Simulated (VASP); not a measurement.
# TlCl (Pm-3m) in VASP: notebook

The runs below take TlCl through single point, with PBE+D3(BJ).

Everything below comes from runs of VASP 6.6.1. Logs are shortened: lines on timing, memory, paths and dates and some standing lists are left out, and cuts for length are marked.

### 1 The cell of the first run

The structure is cubic, space group Pm-3m (No. 221). Conventional cell: a = 3.754 Å, b = 3.754 Å, c = 3.754 Å, α = 90.00°, β = 90.00°, γ = 90.00°. Within 4.3 Å of Tl (site symmetry m-3m) lie 8 Cl at 3.25 Å and 6 Tl at 3.75 Å. Within 4.3 Å of Cl (site symmetry m-3m) lie 8 Tl at 3.25 Å and 6 Cl at 3.75 Å.

### 2 Single point, PBE+D3(BJ) (26.46 Å³/atom)

File INCAR:

```
SYSTEM = TlCl
PREC = Accurate
ENCUT = 500
EDIFF = 1E-6
ISMEAR = 0
SIGMA = 0.02
LREAL = .False.
LASPH = .True.
NELM = 120
ALGO = Normal
ISIF = 2
LWAVE = .False.
LCHARG = .True.
GGA = PE
IVDW = 12
LELF = .True.
LVHAR = .True.
NBANDS = 17
GGA_COMPAT = .False.
```

File KPOINTS:

```
Automatic mesh
0
Gamma
  8 8 8
  0 0 0
```

File POSCAR:

```
TlCl
1.0
    3.7542496609      0.0000000000      0.0000000000
    0.0000000000      3.7542496609      0.0000000000
    0.0000000000      0.0000000000      3.7542496609
Tl Cl
1 1
Direct
    0.0000000000      0.0000000000      0.0000000000
    0.5000000000      0.5000000000      0.5000000000
```

Potentials or basis: VASP PAW PBE potentials, release 64 (Tl_d, Cl).

The run is started by

```bash
cat potpaw_PBE.64/Tl_d/POTCAR potpaw_PBE.64/Cl/POTCAR > POTCAR
mpirun -np 1 vasp_std > vasp.out
```

OUTCAR:

```text
SYSTEM = TlCl
   PREC = Accurate
   ENCUT = 500
   EDIFF = 1E-6
   ISMEAR = 0
   LREAL = .False.
   LASPH = .True.
   NELM = 120
   ISIF = 2
   GGA = PE
   IVDW = 12
 IVDW          = 12

 ion  position               nearest neighbor table
   1  0.000  0.000  0.000-   2 3.25   2 3.25   2 3.25   2 3.25   2 3.25   2 3.25   2 3.25   2 3.25

   2  0.500  0.500  0.500-   1 3.25   1 3.25   1 3.25   1 3.25   1 3.25   1 3.25   1 3.25   1 3.25

  LATTYP: Found a simple cubic cell.
 ALAT       =     3.7542496609

  Lattice vectors:

 A1 = (   3.7542496609,   0.0000000000,   0.0000000000)
 A2 = (   0.0000000000,   3.7542496609,   0.0000000000)
 A3 = (   0.0000000000,   0.0000000000,   3.7542496609)

Analysis of symmetry for initial positions (statically):
=====================================================================
 Subroutine PRICEL returns:
 Original cell was already a primitive cell.

 Routine SETGRP: Setting up the symmetry group for a
 simple cubic supercell.

 Subroutine GETGRP returns: Found 48 space group operations
 (whereof 48 operations were pure point group operations)
 out of a pool of 48 trial point group operations.

The static configuration has the point symmetry O_h .

Analysis of symmetry for dynamics (positions and initial velocities):
=====================================================================
 Subroutine PRICEL returns:
 Original cell was already a primitive cell.

 Routine SETGRP: Setting up the symmetry group for a
 simple cubic supercell.

 Subroutine GETGRP returns: Found 48 space group operations
 (whereof 48 operations were pure point group operations)
 out of a pool of 48 trial point group operations.

The dynamic configuration has the point symmetry O_h .

 Subroutine INISYM returns: Found 48 space group operations
 (whereof 48 operations are pure point group operations),
 and found     1 'primitive' translations

----------------------------------------------------------------------------------------

                                     Primitive cell

  volume of cell :      52.9139

  direct lattice vectors                    reciprocal lattice vectors
     3.754249661  0.000000000  0.000000000     0.266364811  0.000000000  0.000000000
     0.000000000  3.754249661  0.000000000     0.000000000  0.266364811  0.000000000
     0.000000000  0.000000000  3.754249661     0.000000000  0.000000000  0.266364811

  length of vectors
     3.754249661  3.754249661  3.754249661     0.266364811  0.266364811  0.266364811

  position of ions in fractional coordinates (direct lattice)
     0.000000000  0.000000000  0.000000000
     0.500000000  0.500000000  0.500000000

  ion indices of the primitive-cell ions
   primitive index   ion index
                 1           1
                 2           2

----------------------------------------------------------------------------------------

 KPOINTS: Automatic mesh

Automatic generation of k-mesh.
 Grid dimensions read from file:
 generate k-points for:    8    8    8

 Generating k-lattice:

  Cartesian coordinates                     Fractional coordinates (reciprocal lattice)
     0.033295601  0.000000000  0.000000000     0.125000000  0.000000000  0.000000000
     0.000000000  0.033295601  0.000000000     0.000000000  0.125000000  0.000000000
     0.000000000  0.000000000  0.033295601     0.000000000  0.000000000  0.125000000

  Length of vectors
     0.033295601  0.033295601  0.033295601

  Shift w.r.t. Gamma in fractional coordinates (k-lattice)
     0.000000000  0.000000000  0.000000000

 Subroutine IBZKPT returns following result:
 ===========================================

 Found     35 irreducible k-points:

 Following reciprocal coordinates:
            Coordinates               Weight
  0.000000  0.000000  0.000000      1.000000
  0.125000  0.000000  0.000000      6.000000
  0.250000  0.000000  0.000000      6.000000
  0.375000  0.000000  0.000000      6.000000
  0.500000  0.000000  0.000000      3.000000
  0.125000  0.125000  0.000000     12.000000
[... 16 lines left out ...]
  0.375000  0.375000  0.125000     24.000000
  0.500000  0.375000  0.125000     24.000000
 [... further k-points ...]
   k-points           NKPTS =     35   k-points in BZ     NKDIM =     35   number of bands    NBANDS=     17
   number of dos      NEDOS =    301   number of ions     NIONS =      2
   total plane-waves  NPLWV =  21952
   dimension x,y,z NGX =    28 NGY =   28 NGZ =   28
   dimension x,y,z NGXF=    56 NGYF=   56 NGZF=   56
   ions per type =               1   1
   NGX,Y,Z   is equivalent  to a cutoff of  12.40, 12.40, 12.40 a.u.
   NGXF,Y,Z  is equivalent  to a cutoff of  24.80, 24.80, 24.80 a.u.
 SYSTEM =  TlCl
   PREC   = accura    normal or accurate (medium, high low for compatibility)
   ISTART =      0    job   : 0-new  1-cont  2-samecut
   ICHARG =      2    charge: 1-file 2-atom 10-const
   ISPIN  =      1    spin polarized calculation?
   LNONCOLLINEAR =      F non collinear calculations
   LSORBIT =      F    spin-orbit coupling
   LASPH  =      T    aspherical Exc in radial PAW
   ENCUT  =  500.0 eV  36.75 Ry    6.06 a.u.   6.84  6.84  6.84*2*pi/ulx,y,z
   NELM   =    120;   NELMIN=  2; NELMDL= -5     # of ELM steps
   EDIFF  = 0.1E-05   stopping-criterion for ELM
   LREAL  =      F    real-space projection
   EDIFFG = 0.1E-04   stopping-criterion for IOM
   NSW    =      0    number of steps for IOM
   IBRION =     -1    ionic relax: 0-MD 1-quasi-New 2-CG
   NFREE  =      0    steps in history (QN), initial steepest desc. (CG)
   ISIF   =      2    stress and relaxation
   ISYM   =      2    0-nonsym 1-usesym 2-fastsym
   POTIM  = 0.5000    time-step for ionic-motion
   TEBEG  =    0.0;   TEEND  =   0.0 temperature during run
   PSTRESS=    0.0 pullay stress
   NELECT =      20.0000    total number of electrons
   NUPDOWN=      -1.0000    fix difference up-down
   EMIN   =  10.00;   EMAX   =-10.00  energy-range for DOS
   EFERMI =   0.00;   METHOD = LEGACY
   ISMEAR =     0;   SIGMA  =   0.02  broadening in eV -4-tet -1-fermi 0-gaus
   EFERMI_NEDOS =   21; number of points for ismear=-14 and -15
   IALGO  =     38    algorithm
   IMIX   =      4    mixing-type and parameters
     AMIX     =   0.40;   BMIX     =  1.00
     AMIX_MAG =   1.60;   BMIX_MAG =  1.00
  volume/ion in A,a.u.               =      26.46       178.54
  Fermi-wavevector in a.u.,A,eV,Ry     =   1.183664  2.236800 19.062577  1.401060
  Thomas-Fermi vector in A             =   2.319894
   LORBIT       =      0    0 simple, 1 ext, 2 COOP (PROOUT), +10 PAW based schemes
   GGA     = PE    functional components
   LHFCALC =     F    Hartree Fock is set to
   AEXX    =    0.0000 exact exchange contribution
   IVDW    =    12    specifies the selected vdW correction
   LEPSILON=     F    determine dielectric tensor
   LRPA    =     F    only Hartree local field effects (RPA)
 non-spin polarized calculation
 Gauss-broadening in eV      SIGMA  =   0.02
  energy-cutoff  :      500.00
  volume of cell :       52.91
 maximum number of plane-waves:      1376
 NGX is ok and might be reduce to    28

 number of electron      20.0000009 magnetization

 Free energy of the ion-electron system (eV)
  ---------------------------------------------------
  ext. energy  EPLUGINS =         0.00000000
  ---------------------------------------------------
  free energy    TOTEN  =        -5.95573187 eV

  energy without entropy =       -5.95573187  energy(sigma->0) =       -5.95573187

 E-fermi :   3.5613     XC(G=0):  -9.4496

 val. band max:        3.4643014922   @ k =   0.5000   0.0000   0.0000
 cond. band min:       5.3773722453   @ k =   0.5000   0.0000   0.0000
 fundamental gap:      1.9130707531
 Fermi energy:         3.5612737996

 k-point     1 :       0.0000    0.0000    0.0000
  band No.  band energies     occupation
      1     -10.7416      2.00000
      2      -6.6317      2.00000
      3      -6.6317      2.00000
      4      -6.3387      2.00000
      5      -6.3387      2.00000
      6      -6.3387      2.00000
[... 9 lines left out ...]
     16      16.6542      0.00000
     17      17.6875      0.00000

 k-point     2 :       0.1250    0.0000    0.0000
  band No.  band energies     occupation
      1     -10.6994      2.00000
      2      -6.6290      2.00000
      3      -6.6012      2.00000
      4      -6.3539      2.00000
      5      -6.3539      2.00000
      6      -6.3374      2.00000
[... 9 lines left out ...]
     16      17.5288      0.00000
     17      17.5997      0.00000

 k-point     3 :       0.2500    0.0000    0.0000
  band No.  band energies     occupation
      1     -10.5936      2.00000
      2      -6.6223      2.00000
      3      -6.5302      2.00000
      4      -6.3902      2.00000
      5      -6.3902      2.00000
      6      -6.3340      2.00000
[... 9 lines left out ...]
     16      16.7752      0.00000
     17      17.6412      0.00000

 k-point     4 :       0.3750    0.0000    0.0000
  band No.  band energies     occupation
      1     -10.4816      2.00000
      2      -6.6157      2.00000
      3      -6.4644      2.00000
      4      -6.4259      2.00000
      5      -6.4259      2.00000
      6      -6.3307      2.00000
[... 9 lines left out ...]
     16      16.0104      0.00000
     17      17.5774      0.00000
[... 343 lines left out ...]
      1     -10.3465      2.00000
      2      -6.5162      2.00000
      3      -6.4657      2.00000
      4      -6.3914      2.00000
      5      -6.3827      2.00000
      6      -6.3517      2.00000
[... 9 lines left out ...]
     16      15.4830      0.00000
     17      17.8590      0.00000

 k-point    23 :       0.3750    0.3750    0.1250
  band No.  band energies     occupation
      1     -10.3214      2.00000
      2      -6.4956      2.00000
      3      -6.4461      2.00000
      4      -6.4239      2.00000
      5      -6.3749      2.00000
      6      -6.3161      2.00000
[... 9 lines left out ...]
     16      15.2587      0.00000
     17      17.2003      0.00000

 k-point    24 :       0.5000    0.3750    0.1250
  band No.  band energies     occupation
      1     -10.2970      2.00000
      2      -6.4872      2.00000
      3      -6.4509      2.00000
      4      -6.4221      2.00000
      5      -6.3806      2.00000
      6      -6.2855      2.00000
[... 9 lines left out ...]
     16      15.1396      0.00000
     17      17.6843      0.00000

 [... further k-points ...]

------------------------ aborting loop because EDIFF is reached ----------------------------------------

 Edisp (eV)   -0.53958

 E8    (eV) :    -0.2458

  FORCE on cell =-STRESS in cart. coord.  units (eV):
  Direction    XX          YY          ZZ          XY          YZ          ZX
  --------------------------------------------------------------------------------------
  -------------------------------------------------------------------------------------
  Total       0.57154     0.57154     0.57154    -0.00000    -0.00000    -0.00000
  in kB      17.30553    17.30553    17.30553    -0.00000    -0.00000    -0.00000
  external pressure =       17.31 kB  Pullay stress =        0.00 kB

 VOLUME and BASIS-vectors are now :
 -----------------------------------------------------------------------------
  energy-cutoff  :      500.00
  volume of cell :       52.91
      direct lattice vectors                 reciprocal lattice vectors
     3.754249661  0.000000000  0.000000000     0.266364811  0.000000000  0.000000000
     0.000000000  3.754249661  0.000000000     0.000000000  0.266364811  0.000000000
     0.000000000  0.000000000  3.754249661     0.000000000  0.000000000  0.266364811

 POSITION                                       TOTAL-FORCE (eV/Angst)
 -----------------------------------------------------------------------------------
      0.00000      0.00000      0.00000         0.000000      0.000000      0.000000
      1.87712      1.87712      1.87712         0.000000      0.000000      0.000000
 -----------------------------------------------------------------------------------
    total drift:                               -0.000000      0.000000      0.000000

  FREE ENERGIE OF THE ION-ELECTRON SYSTEM (eV)
  ---------------------------------------------------
  free  energy   TOTEN  =        -6.4953167908 eV

  energy  without entropy=       -6.4953167908  energy(sigma->0) =       -6.49531679
```

Run time: 13 s. Hardware: 1 thread of Intel Xeon Platinum 8488C (Sapphire Rapids), shared host; peak memory 0.18 GiB.

What came out:

* Free energy: -6.4953 eV
* Pressure: 1.7 GPa
* Band gap on the k mesh: 1.91 eV
* Dispersion energy per atom: -0.270 eV

Levels at points of the mesh, in eV from the valence-band top:
| k point | band 7 | band 8 | band 9 | band 10 | band 11 | band 12 | band 13 | band 14 |
| --- | --- | --- | --- | --- | --- | --- | --- | --- |
| (0.00, 0.00, 0.00) | -4.73 | -1.84 | -1.84 | -1.84 | 7.66 | 7.66 | 8.05 | 8.05 |
| (0.50, 0.00, 0.00) | -5.86 | -1.35 | -1.35 | 0.00 | 1.91 | 6.56 | 6.56 | 8.52 |
| (0.50, 0.50, 0.00) | -3.49 | -3.46 | -3.46 | -1.31 | 4.93 | 4.93 | 8.39 | 8.73 |
| (0.50, 0.50, 0.50) | -2.35 | -2.35 | -2.35 | -2.10 | 2.28 | 2.28 | 2.28 | 13.19 |

Caveat: spin-orbit coupling is left out, which moves the levels of the heavy elements. A k mesh can miss the band edges.

(Continued in part 2 of 2.)
